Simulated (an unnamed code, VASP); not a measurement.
# HgS: VASP beside the unnamed code

```
Hg S
1.0
     0.00000    2.92900    2.92900
     2.92900    0.00000    2.92900
     2.92900    2.92900    0.00000
Hg S
1 1
Direct
  0.00000 0.00000 0.00000
  0.75000 0.75000 0.75000
```

Alike in both runs: task relaxation of cell and atoms; functional PBE; k mesh 12 × 12 × 12; occupations gaussian, width 0.1 eV; no spin polarisation.

|  | VASP | unnamed code |
| --- | --- | --- |
| version | VASP 6.6.1 | unnamed code |
| potentials or method | VASP PAW PBE potentials, release 64 (Hg_sv_GW, S) | scalar-relativistic, plane waves, PAW |
| plane-wave cutoff (eV) | 550 | 420 |
| valence electrons in the cell | 26 | 26 |

```csv
,VASP,unnamed code,unnamed code less VASP
"gap on the k mesh at the Fermi level, each at its own relaxed structure (eV)",none,none,-
relaxed volume (Å³/atom),26.70,26.89,+0.184
relaxed length of the cell vector where the two differ most in proportion (Å),4.227,4.237,+0.0097
```

A gap of «none» marks a metal or a gap that the smearing closes.

Spin-orbit coupling is off throughout.

Run times:

- unnamed code: 12 s of wall time on 2 threads of an Arm Neoverse V1, started by `dft run input.yaml --threads 2 --pin off --max-ram 5632MiB --backend cpu --events-out ev --progress --plain --runs-dir out`.

Each run was timed once on a host shared with other jobs, which can slow it. The unnamed code's time covers its whole relaxation, of 4 steps. The unnamed code was a development build. These times show the scale of the cost.
